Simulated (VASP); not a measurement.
Write the native input for VASP 6.6.1 that does the following.

| Item | Value |
| --- | --- |
| Task | single point |
| Functional | PBE |
| Potentials or basis | VASP PAW PBE potentials, release 64 (Sb, H) |
| Cutoff | 520 eV |
| k mesh | 14 × 14 × 14 |
| Occupations | gaussian, width 0.1 eV |
| Spin | no spin polarisation |
| Dipole correction | no |
| Further INCAR settings | ALGO = Normal; EDIFF = 1e-07; NBANDS = 10 |

The structure of SbH2 lies in POSCAR:

```
SbH2
1.0
    0.0000000000      2.6378808730      2.6378808730
    2.6378808730      0.0000000000      2.6378808730
    2.6378808730      2.6378808730      0.0000000000
Sb H
1 2
Direct
    0.0000000000      0.0000000000      0.0000000000
    0.2500000000      0.2500000000      0.2500000000
    0.7500000000      0.7500000000      0.7500000000
```

One way to write it, as run:

INCAR

```
SYSTEM = SbH2
  ALGO = Normal
  EDIFF = 1E-7
  ENCUT = 520
  GGA = PE
  ISIF = 2
  ISMEAR = 0
  LASPH = .TRUE.
  LCHARG = .TRUE.
  LELF = .TRUE.
  LREAL = .FALSE.
  LVHAR = .TRUE.
  LWAVE = .FALSE.
  NBANDS = 10
  NELM = 80
  PREC = Accurate
  SIGMA = 0.1
```

KPOINTS

```
k-points
0
G
  14 14 14
  0 0 0
```

Potentials or basis: VASP PAW PBE potentials, release 64 (Sb, H).

Command:

```console
$ cat potpaw_PBE.64/Sb/POTCAR potpaw_PBE.64/H/POTCAR > POTCAR
$ mpirun -np 1 vasp_std > vasp.out
```

It gave:

```yaml
Pressure: -0.2 GPa
Band_gap_on_the_k_mesh: zero (an odd number of electrons rules out a gap without spin polarisation)
```

Caveat: spin-orbit coupling is left out, which moves the levels of the heavy elements.

Run time: 35 s on 1 thread of AMD EPYC 7R43 64-Core Processor (Zen 3) (shared host), peak memory 0.15 GiB.
